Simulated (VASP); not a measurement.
Wanted: the native input for a VASP 6.6.1 run.

| Item | Value |
| --- | --- |
| Task | single point |
| Functional | PBE |
| Dispersion | D3(BJ) |
| Potentials or basis | VASP PAW PBE potentials, release 64 (O, H, Mg, Cl) |
| Cutoff | 520 eV |
| k mesh | 1 × 1 × 1 |
| Occupations | fermi-dirac, width 0.05 eV |
| Spin | no spin polarisation |
| Dipole correction | no |
| Further INCAR settings | ALGO = Normal; EDIFF = 1e-06; NBANDS = 59 |

The structure of MgH16Cl2O8 lies in POSCAR:

```
MgH16Cl2O8
1.0
    6.9597210000      0.0000000000      0.0000000000
    0.0000000000      6.9597210000      0.0000000000
    0.0000000000      0.0000000000      6.9597210000
O H Mg Cl
8 16 1 2
Direct
    0.2678986701      0.2415614074      0.6186311204
    0.8932685664      0.0901903970      1.0229433048
    0.5478955263      0.8297315367      0.5248917306
    0.3639657394      0.8894753109      0.1752943832
    0.5611719205      0.5055375065      0.1722770209
    0.9373364248      0.6601414051      0.0941848100
    0.7871292542      0.2411447240      0.3334185379
    0.0958515435      0.5393750698      0.4167264751
    0.3920272091      0.2925835676      0.5826814035
    0.2912042020      0.1404654008      0.7105313561
    0.8290993274      0.1580523127      0.9161286781
    0.8337546864     -0.0378319763      1.0430159485
    0.5824946144      0.7227013842      0.6158867575
    0.6507875819      0.9179822007      0.5317310852
    0.2295638000      0.8984842927      0.1920048232
    0.4031770814      0.8923633577      0.3063484872
    0.5358979189      0.4749328314      0.0408637070
    0.4799905054      0.6164183880      0.1952377114
    0.8120296776      0.5917622273      0.1268297968
    0.9554549672      0.6021793115     -0.0309064113
    0.6764638985      0.3221106133      0.2996671849
    0.8203058715      0.1697912890      0.2107843116
    0.0869575088      0.6685756512      0.4889994872
    0.0644853436      0.5878252878      0.2831866392
    0.9767345559      0.2858016866      0.5469759492
    0.7347708335      0.3989815109      0.7525876396
   -0.0012069449      0.9330546440      0.5972796898
```

These files were run (other wordings do the same):

INCAR

```
  PREC = Accurate
  ENCUT = 520
  EDIFF = 1E-6
  ISMEAR = -1
  SIGMA = 0.05
  LREAL = False
  LASPH = True
  NELM = 120
  ALGO = Normal
  ISIF = 2
  LWAVE = False
  LCHARG = True
  GGA = PE
  IVDW = 12
  LELF = True
  LVHAR = True
  NBANDS = 59
  GGA_COMPAT = False
```

KPOINTS

```
Automatic mesh
0
Gamma
  1 1 1
```

Potentials or basis: VASP PAW PBE potentials, release 64 (O, H, Mg, Cl).

Run with:

```sh
$ cat potpaw_PBE.64/O/POTCAR potpaw_PBE.64/H/POTCAR potpaw_PBE.64/Mg/POTCAR potpaw_PBE.64/Cl/POTCAR > POTCAR
$ mpirun -np 1 vasp_gam > vasp.out
```

It gave:

| Property | Result |
| --- | --- |
| Pressure | 0.4 GPa |
| Largest force | 2.448 eV/Å |
| Dispersion energy per atom | -0.046 eV |

Caveat: the k points lie up to 0.90 Å⁻¹ apart, too coarse for converged energies, forces and pressures; the atoms stand as in a frame of molecular dynamics.

It took 64 s on 1 thread of AMD EPYC (Zen 3), on a shared host, peak memory 0.35 GiB.
